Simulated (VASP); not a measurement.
# AlAu3 (Im-3m) in VASP: further runs

Runs on AlAu3. Level: PBE. Tasks: single point.

Program: VASP 6.6.1. These are calculated values, not measurements. Logs are shortened: lines on timing, memory, paths and dates and some standing lists are left out, and cuts for length are marked.

### Step 1. The cell of the first run

The structure is cubic, space group Im-3m (No. 229). The conventional cell has a = 5.286 Å, b = 5.286 Å, c = 5.286 Å, α = 90.00°, β = 90.00°, γ = 90.00°. Within 3.5 Å of Al (site symmetry m-3m) lie 6 Au at 2.64 Å. Within 3.5 Å of Au (site symmetry 4/mmm) lie 2 Al at 2.64 Å and 4 Au at 2.64 Å.

### Step 2. Single point, PBE

Input file INCAR:

```
  ALGO = Normal
  EDIFF = 1E-6
  ENCUT = 520
  GGA = PE
  ISIF = 2
  ISMEAR = 0
  LASPH = T
  LCHARG = F
  LREAL = F
  LWAVE = F
  NBANDS = 26
  NELM = 80
  PREC = Accurate
  SIGMA = 0.1
```

Input file KPOINTS:

```
k-points
0
Gamma
  6 6 6
```

Input file POSCAR:

```
AlAu3
1.0
   -2.6427796000      2.6427796000      2.6427796000
    2.6427796000     -2.6427796000      2.6427796000
    2.6427796000      2.6427796000     -2.6427796000
Al Au
1 3
Direct
    0.0000000000      0.0000000000      0.0000000000
    0.5000000000      0.5000000000      0.0000000000
    0.5000000000      0.0000000000      0.5000000000
    0.0000000000      0.5000000000      0.5000000000
```

Potentials or basis: VASP PAW PBE potentials, release 64 (Al, Au).

Launch:

```console
cat potpaw_PBE.64/Al/POTCAR potpaw_PBE.64/Au/POTCAR > POTCAR
mpirun -np 1 vasp_std > vasp.out
```

OUTCAR:

```text
EDIFF = 1E-6
   ENCUT = 520
   GGA = PE
   ISIF = 2
   ISMEAR = 0
   LASPH = T
   LREAL = F
   NELM = 80
   PREC = Accurate

 ion  position               nearest neighbor table
   1  0.000  0.000  0.000-   2 2.64   3 2.64   4 2.64   4 2.64   3 2.64   2 2.64
   2  0.500  0.500  0.000-   1 2.64   3 2.64   4 2.64   3 2.64   4 2.64   1 2.64
   3  0.500  0.000  0.500-   1 2.64   2 2.64   4 2.64   2 2.64   1 2.64   4 2.64
   4  0.000  0.500  0.500-   1 2.64   2 2.64   3 2.64   1 2.64   2 2.64   3 2.64

  LATTYP: Found a body centered cubic cell.
 ALAT       =     5.2855592000

  Lattice vectors:

 A1 = (  -2.6427796000,   2.6427796000,   2.6427796000)
 A2 = (   2.6427796000,  -2.6427796000,   2.6427796000)
 A3 = (   2.6427796000,   2.6427796000,  -2.6427796000)

Analysis of symmetry for initial positions (statically):
=====================================================================
 Subroutine PRICEL returns:
 Original cell was already a primitive cell.

 Routine SETGRP: Setting up the symmetry group for a
 body centered cubic supercell.

 Subroutine GETGRP returns: Found 48 space group operations
 (whereof 48 operations were pure point group operations)
 out of a pool of 48 trial point group operations.

The static configuration has the point symmetry O_h .

Analysis of symmetry for dynamics (positions and initial velocities):
=====================================================================
 Subroutine PRICEL returns:
 Original cell was already a primitive cell.

 Routine SETGRP: Setting up the symmetry group for a
 body centered cubic supercell.

 Subroutine GETGRP returns: Found 48 space group operations
 (whereof 48 operations were pure point group operations)
 out of a pool of 48 trial point group operations.

The dynamic configuration has the point symmetry O_h .

 Subroutine INISYM returns: Found 48 space group operations
 (whereof 48 operations are pure point group operations),
 and found     1 'primitive' translations

----------------------------------------------------------------------------------------

                                     Primitive cell

  volume of cell :      73.8317

  direct lattice vectors                    reciprocal lattice vectors
    -2.642779600  2.642779600  2.642779600     0.000000000  0.189194740  0.189194740
     2.642779600 -2.642779600  2.642779600     0.189194740  0.000000000  0.189194740
[... 80 lines left out ...]
   EDIFF  = 0.1E-05   stopping-criterion for ELM
   LREAL  =      F    real-space projection
   EDIFFG = 0.1E-04   stopping-criterion for IOM
   NSW    =      0    number of steps for IOM
   IBRION =     -1    ionic relax: 0-MD 1-quasi-New 2-CG
   NFREE  =      0    steps in history (QN), initial steepest desc. (CG)
   ISIF   =      2    stress and relaxation
   ISYM   =      2    0-nonsym 1-usesym 2-fastsym
   POTIM  = 0.5000    time-step for ionic-motion
   TEBEG  =    0.0;   TEEND  =   0.0 temperature during run
   PSTRESS=    0.0 pullay stress
   NELECT =      36.0000    total number of electrons
   NUPDOWN=      -1.0000    fix difference up-down
   EMIN   =  10.00;   EMAX   =-10.00  energy-range for DOS
   EFERMI =   0.00;   METHOD = LEGACY
   ISMEAR =     0;   SIGMA  =   0.10  broadening in eV -4-tet -1-fermi 0-gaus
   EFERMI_NEDOS =   21; number of points for ismear=-14 and -15
   IALGO  =     38    algorithm
   IMIX   =      4    mixing-type and parameters
     AMIX     =   0.40;   BMIX     =  1.00
     AMIX_MAG =   1.60;   BMIX_MAG =  1.00
  volume/ion in A,a.u.               =      18.46       124.56
  Fermi-wavevector in a.u.,A,eV,Ry     =   1.288531  2.434970 22.589902  1.660311
  Thomas-Fermi vector in A             =   2.420479
   LORBIT       =      0    0 simple, 1 ext, 2 COOP (PROOUT), +10 PAW based schemes
   GGA     = PE    functional components
   LHFCALC =     F    Hartree Fock is set to
   AEXX    =    0.0000 exact exchange contribution
   IVDW    =     0    specifies the selected vdW correction
   LEPSILON=     F    determine dielectric tensor
   LRPA    =     F    only Hartree local field effects (RPA)
 non-spin polarized calculation
 Gauss-broadening in eV      SIGMA  =   0.10
  energy-cutoff  :      520.00
  volume of cell :       73.83
 maximum number of plane-waves:      2006
 NGX is ok and might be reduce to    36
   NGX = 17   NGY = 17   NGZ = 17

 number of electron      36.0000009 magnetization

 Free energy of the ion-electron system (eV)
  ---------------------------------------------------
  ext. energy  EPLUGINS =         0.00000000
  ---------------------------------------------------
  free energy    TOTEN  =       -13.42572492 eV

  energy without entropy =      -13.41670801  energy(sigma->0) =      -13.42121647

 E-fermi :   8.2748     XC(G=0): -11.5295

 val. band max:        8.2098393444   @ k =  -0.3333   0.3333   0.1667
 cond. band min:       8.3074411634   @ k =   0.5000   0.5000   0.1667
 fundamental gap:      0.0976018190
 Fermi energy:         8.2747592063

 k-point     1 :       0.0000    0.0000    0.0000
  band No.  band energies     occupation
      1      -1.5760      2.00000
      2       1.1750      2.00000
      3       1.1750      2.00000
      4       1.4826      2.00000
      5       1.4826      2.00000
      6       1.4826      2.00000
[... 453 lines left out ...]
     25      17.4586      0.00000
     26      20.0202      0.00000

------------------------ aborting loop because EDIFF is reached ----------------------------------------

  FORCE on cell =-STRESS in cart. coord.  units (eV):
  Direction    XX          YY          ZZ          XY          YZ          ZX
  --------------------------------------------------------------------------------------
  -------------------------------------------------------------------------------------
  Total        3.3839656      3.3839656      3.3839656     -0.0000000     -0.0000000     -0.0000000
  in kB       73.4334089     73.4334089     73.4334089     -0.0000000     -0.0000000     -0.0000000
  external PRESSURE =      73.4334089 kB  Pullay stress =       0.0000000 kB

 VOLUME and BASIS-vectors are now :
 -----------------------------------------------------------------------------
  energy-cutoff  :      520.00
  volume of cell :       73.83
      direct lattice vectors                 reciprocal lattice vectors
    -2.642779600  2.642779600  2.642779600     0.000000000  0.189194740  0.189194740
     2.642779600 -2.642779600  2.642779600     0.189194740  0.000000000  0.189194740
     2.642779600  2.642779600 -2.642779600     0.189194740  0.189194740  0.000000000

 POSITION                                       TOTAL-FORCE (eV/Angst)
 -----------------------------------------------------------------------------------
      0.00000      0.00000      0.00000        -0.000000      0.000000     -0.000000
      0.00000      0.00000      2.64278         0.000000      0.000000     -0.000000
      0.00000      2.64278      0.00000        -0.000000     -0.000000      0.000000
      2.64278      0.00000      0.00000        -0.000000      0.000000     -0.000000
 -----------------------------------------------------------------------------------
    total drift:                                0.000000      0.000000     -0.000000

  FREE ENERGIE OF THE ION-ELECTRON SYSTEM (eV)
  ---------------------------------------------------
  free  energy   TOTEN  =       -13.4257249231 eV

  energy  without entropy=      -13.4167080095  energy(sigma->0) =      -13.42121647
```

It took 18 s on 1 thread of AMD EPYC 9R45 (Zen 5), shared host; peak memory 0.17 GiB.

Results:

- Free energy: -13.4257 eV
- Pressure: 7.3 GPa
- Band gap on the k mesh: zero (band 18 reaches 9.11 eV, above the bottom of band 19 at 6.16 eV)

Caveat: spin-orbit coupling is left out, which moves the levels of the heavy elements.

### Step 3. Single point, PBE

This run uses another cell than the first one, of 19.68 Å³/atom, 1.066 times its volume.

Input file INCAR:

```
SYSTEM = AlAu3
PREC     = Accurate       ! precision mode
ENCUT    = 520            ! plane-wave cutoff, eV
EDIFF    = 1E-7           ! SCF threshold, eV
ISMEAR   = 0              ! smearing method
SIGMA    = 0.1            ! smearing width, eV
LREAL    = .FALSE.        ! projectors in reciprocal space
LASPH    = .TRUE.         ! aspherical terms in the spheres
NELM     = 60             ! most SCF steps
ALGO     = Normal         ! electronic algorithm
ISIF     = 2              ! what is computed and relaxed
LWAVE    = .FALSE.        ! write WAVECAR
LCHARG   = .FALSE.        ! write CHGCAR
GGA      = PE             ! functional
NBANDS   = 26             ! bands
```

Input file KPOINTS:

```
Automatic mesh
0
G
  6 6 6
  0 0 0
```

Input file POSCAR:

```
AlAu3
1.0
   -2.6997890045      2.6997890045      2.6997890045
    2.6997890045     -2.6997890045      2.6997890045
    2.6997890045      2.6997890045     -2.6997890045
Al Au
1 3
Direct
    0.0000000000      0.0000000000      0.0000000000
    0.5000000000      0.5000000000      0.0000000000
    0.5000000000      0.0000000000      0.5000000000
    0.0000000000      0.5000000000      0.5000000000
```

Potentials or basis: VASP PAW PBE potentials, release 64 (Al, Au).

Launch:

```console
cat potpaw_PBE.64/Al/POTCAR potpaw_PBE.64/Au/POTCAR > POTCAR
mpirun -np 1 vasp_std > vasp.out
```

OUTCAR:

```text
SYSTEM = AlAu3
   PREC = Accurate
   ENCUT = 520
   EDIFF = 1E-7
   ISMEAR = 0
   LREAL = .FALSE.
   LASPH = .TRUE.
   NELM = 60
   ISIF = 2
   GGA = PE

 ion  position               nearest neighbor table
   1  0.000  0.000  0.000-   2 2.70   3 2.70   4 2.70   4 2.70   3 2.70   2 2.70
   2  0.500  0.500  0.000-   1 2.70   3 2.70   4 2.70   3 2.70   4 2.70   1 2.70
   3  0.500  0.000  0.500-   1 2.70   2 2.70   4 2.70   2 2.70   1 2.70   4 2.70
   4  0.000  0.500  0.500-   1 2.70   2 2.70   3 2.70   1 2.70   2 2.70   3 2.70

  LATTYP: Found a body centered cubic cell.
 ALAT       =     5.3995780090

[... 650 lines left out ...]
  --------------------------------------------------------------------------------------
  -------------------------------------------------------------------------------------
  Total       -0.0466208     -0.0466208     -0.0466208      0.0000000     -0.0000000      0.0000000
  in kB       -0.9489452     -0.9489452     -0.9489452      0.0000000     -0.0000000      0.0000000
  external PRESSURE =      -0.9489452 kB  Pullay stress =       0.0000000 kB

 VOLUME and BASIS-vectors are now :
 -----------------------------------------------------------------------------
  energy-cutoff  :      520.00
  volume of cell :       78.71
      direct lattice vectors                 reciprocal lattice vectors
    -2.699789004  2.699789004  2.699789004     0.000000000  0.185199658  0.185199658
     2.699789004 -2.699789004  2.699789004     0.185199658  0.000000000  0.185199658
     2.699789004  2.699789004 -2.699789004     0.185199658  0.185199658  0.000000000

 POSITION                                       TOTAL-FORCE (eV/Angst)
 -----------------------------------------------------------------------------------
      0.00000      0.00000      0.00000         0.000000     -0.000000      0.000000
      0.00000      0.00000      2.69979         0.000000     -0.000000      0.000000
      0.00000      2.69979      0.00000        -0.000000      0.000000     -0.000000
      2.69979      0.00000      0.00000        -0.000000     -0.000000      0.000000
 -----------------------------------------------------------------------------------
    total drift:                                0.000000      0.000000     -0.000000

  FREE ENERGIE OF THE ION-ELECTRON SYSTEM (eV)
  ---------------------------------------------------
  free  energy   TOTEN  =       -13.5310305908 eV

  energy  without entropy=      -13.5202211566  energy(sigma->0) =      -13.52562587
```

OSZICAR:

```text
N       E                     dE             d eps       ncg     rms          rms(c)
DAV:   1     0.199596016514E+03    0.19960E+03   -0.17496E+04   832   0.127E+03
DAV:   2    -0.964369897963E+01   -0.20924E+03   -0.19786E+03   904   0.270E+02
DAV:   3    -0.150342802734E+02   -0.53906E+01   -0.53253E+01   964   0.415E+01
DAV:   4    -0.150756771407E+02   -0.41397E-01   -0.41380E-01   922   0.400E+00
DAV:   5    -0.150762289116E+02   -0.55177E-03   -0.55176E-03   962   0.495E-01    0.114E+01
DAV:   6    -0.135924679805E+02    0.14838E+01   -0.52492E+00   872   0.161E+01    0.776E+00
DAV:   7    -0.135515849328E+02    0.40883E-01   -0.92205E-02   882   0.176E+00    0.443E+00
DAV:   8    -0.135312399904E+02    0.20345E-01   -0.23862E-02   878   0.750E-01    0.290E-01
DAV:   9    -0.135310496923E+02    0.19030E-03   -0.99088E-04   886   0.144E-01    0.713E-02
DAV:  10    -0.135310277953E+02    0.21897E-04   -0.17496E-04   906   0.739E-02    0.132E-02
DAV:  11    -0.135310300486E+02   -0.22533E-05   -0.42075E-06   934   0.110E-02    0.782E-03
DAV:  12    -0.135310308350E+02   -0.78634E-06   -0.36990E-07   804   0.406E-03    0.239E-03
DAV:  13    -0.135310306503E+02    0.18466E-06   -0.23450E-08   476   0.805E-04    0.749E-04
DAV:  14    -0.135310305908E+02    0.59472E-07   -0.20008E-09   452   0.285E-04
   1 F= -.13531031E+02 E0= -.13525626E+02  d E =-.108094E-01
```

It took 22 s on 1 thread of AMD EPYC 9R45 (Zen 5), shared host; peak memory 0.18 GiB.

Results:

```
Free energy            : -13.5310 eV
Pressure               : -0.1 GPa
Band gap on the k mesh : zero (band 18 reaches 8.28 eV, above the bottom of band 19 at 5.38 eV)
```

Levels at points of the mesh, in eV from the Fermi level:
```
           k point  band 15  band 16  band 17  band 18  band 19  band 20  band 21  band 22
(0.00, 0.00, 0.00)    -2.87    -1.18     0.74     0.74     0.74     2.98     2.98     2.98
(0.50, 0.00, 0.00)    -3.51    -3.22    -3.09    -0.47     1.20     1.75     2.15     5.72
(0.50, 0.50, 0.50)    -2.87    -2.41    -2.41    -2.41     0.28     0.28     0.52     6.10
```

Caveat: spin-orbit coupling is left out, which moves the levels of the heavy elements.
